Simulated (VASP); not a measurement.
Mg3ZrN: relaxation of cell and atoms with PBE

The system is Mg3ZrN.

```xyz
5
Lattice="4.2100 0.0000 0.0000 0.0000 4.2100 0.0000 0.0000 0.0000 4.2100" Properties=species:S:1:pos:R:3 pbc="T T T"
Mg    2.1050    0.0000    2.1050
Mg    0.0000    2.1050    2.1050
Mg    2.1050    2.1050    0.0000
Zr    0.0000    0.0000    0.0000
N     2.1050    2.1050    2.1050
```

| Property | Result |
| --- | --- |
| Program | VASP 6.6.1 |
| Task | relaxation of cell and atoms |
| Functional | PBE |
| Potentials or basis | VASP PAW PBE potentials, release 64 (Mg, Zr_sv, N) |
| Cutoff | 600 eV |
| k mesh | 4 × 4 × 4 |
| Occupations | gaussian, width 0.2 eV |
| Spin | no spin polarisation |
| Dipole correction | no |
| Further INCAR settings | ALGO = Normal; EDIFF = 1e-07; IBRION = 2; EDIFFG = -0.08; NSW = 36; ISIF = 3 |

- Relaxed volume: 17.52 Å³/atom
- Relaxed cell: a = 4.442 Å, b = 4.442 Å, c = 4.442 Å, α = 90.00°, β = 90.00°, γ = 90.00°
- Space group after relaxing (to 0.1 Å): Pm-3m (No. 221)
- Energy gained by relaxing: 116.9 meV/atom
- Ionic steps: 3
- Pressure after relaxing: 0.1 GPa
- Band gap on the k mesh: zero (an odd number of electrons rules out a gap without spin polarisation)

Step by step:
| step | energy change (eV) | largest force (eV/Å) | pressure (GPa) | volume (Å³) |
| --- | --- | --- | --- | --- |
| 1 | 0.0000 | 0.0000 | 16.30 | 74.62 |
| 2 | -0.5353 | 0.0000 | -3.35 | 92.25 |
| 3 | -0.5845 | 0.0000 | 0.09 | 87.62 |

Final structure:
```
CELL_PARAMETERS angstrom
4.44155 0.00000 0.00000
0.00000 4.44155 0.00000
0.00000 0.00000 4.44155
ATOMIC_POSITIONS crystal
Mg 0.50000 0.00000 0.50000
Mg 0.00000 0.50000 0.50000
Mg 0.50000 0.50000 0.00000
Zr 0.00000 0.00000 0.00000
N 0.50000 0.50000 0.50000
```

Levels at points of the mesh, in eV from the Fermi level:
| k point | band 7 | band 8 | band 9 | band 10 | band 11 | band 12 | band 13 | band 14 | band 15 |
| --- | --- | --- | --- | --- | --- | --- | --- | --- | --- |
| (0.00, 0.00, 0.00) | -3.48 | -3.48 | -3.48 | -1.57 | -1.57 | 0.68 | 0.68 | 0.68 | 3.40 |
| (0.50, 0.00, 0.00) | -3.48 | -3.48 | -2.24 | -1.12 | -0.90 | 0.53 | 0.53 | 0.87 | 1.49 |
| (0.50, 0.50, 0.00) | -4.70 | -3.17 | -2.80 | -1.57 | -0.22 | -0.22 | 0.61 | 0.61 | 1.31 |
| (0.50, 0.50, 0.50) | -4.55 | -4.55 | -0.84 | -0.84 | -0.84 | 0.26 | 0.26 | 0.26 | 0.87 |

Run time: 65 s on 1 thread of Intel Xeon 8481C, on a shared host, peak memory 0.22 GiB.

Caveat: the k points lie up to 0.35 Å⁻¹ apart in the final cell, too coarse for converged energies and pressures of a metal; the volume moved by over 15 % at a fixed basis, so the end points are rough.
